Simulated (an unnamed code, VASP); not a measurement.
## B: VASP beside the unnamed code

The input INCAR:

```
ALGO     = Normal         # electronic algorithm
EDIFF    = 1E-7           # SCF threshold, eV
EDIFFG   = -0.04          # ionic threshold
ENCUT    = 1230           # plane-wave cutoff, eV
GGA      = PE             # functional
GGA_COMPAT= False        
IBRION   = 2              # ionic algorithm
ISIF     = 3              # what is computed and relaxed
ISMEAR   = 0              # smearing method
LASPH    = True           # aspherical terms in the spheres
LCHARG   = False          # write CHGCAR
LREAL    = False          # projectors in reciprocal space
LWAVE    = False          # write WAVECAR
NELM     = 120            # most SCF steps
NELMIN   = 4            
NSW      = 90             # ionic steps
PREC     = Accurate       # precision mode
SIGMA    = 0.1            # smearing width, eV
```

KPOINTS

```
k-points
0
Gamma
  8 8 8
```

File POSCAR:

```
B
1.0
   -1.4954918200      1.7447132200      2.5953845100
    1.4954918200     -1.7447132200      2.5953845100
    1.4954918200      1.7447132200     -2.5953845100
B
3
Direct
    0.5000000000      0.0000000000      0.5000000000
    0.0000000000      0.0000000000      0.0000000000
    0.5000000000      0.5000000000      0.0000000000
```

Input for the unnamed code:

```yaml
crystal:
  lattice:
    - [-1.49549182, 1.74471322, 2.59538451]
    - [1.49549182, -1.74471322, 2.59538451]
    - [1.49549182, 1.74471322, -2.59538451]
  atoms:
    - { symbol: B, position: [0.5, 0.0, 0.5] }
    - { symbol: B, position: [0.0, 0.0, 0.0] }
    - { symbol: B, position: [0.5, 0.5, 0.0] }
basis:
  ecutwfc: 420
kpoints:
  mp_grid: { grid: [8, 8, 8] }
hamiltonian:
  xc: pbe
scf:
  occupations: { method: gaussian, width: 0.1 }
  lower_state_search: "off"
output:
  forces: true
  stress: true
  eigenvalues: true
relax:
  adjacent_minimum: "off"
  f_tol: 0.04
  max_steps: 70
  cell: { stress_tol: 0.4 }
```

Alike in both runs: task relaxation of cell and atoms; functional PBE; k mesh 8 × 8 × 8; occupations gaussian, width 0.1 eV; no spin polarisation.

|  | VASP | unnamed code |
| --- | --- | --- |
| version | VASP 6.6.1 | unnamed code |
| potentials or method | VASP PAW PBE potentials, release 64 (B_h) | scalar-relativistic, plane waves, PAW |
| plane-wave cutoff (eV) | 1230 | 420 |
| valence electrons in the cell | 9 | 9 |

|  | VASP | unnamed code | unnamed code less VASP |
| --- | --- | --- | --- |
| gap on the k mesh at the Fermi level, each at its own relaxed structure (eV) | none | none | - |
| relaxed volume (Å³/atom) | 12.19 | 12.99 | +0.799 |
| relaxed length of the cell vector where the two differ most in proportion (Å) | 4.397 | 4.617 | +0.2198 |

A gap of «none» marks a metal or a gap that the smearing closes. One of these differences is far larger than is usual between the two programs; its cause wasn't traced.

Noted on VASP's run: the volume moved by over 15 %.

Time and hardware:

- unnamed code: 47 s of wall time on 1 thread of an Intel Xeon Platinum 8259CL (Skylake/Cascade Lake), started by `dft run input.yaml --threads 1 --pin off --max-ram 2560MiB --backend cpu --events-out ev --progress --plain --runs-dir out`.

Each time is that of a single run on a host shared with other jobs, which can slow it. The unnamed code's time covers its whole relaxation, of 21 steps. The unnamed code was a development build.
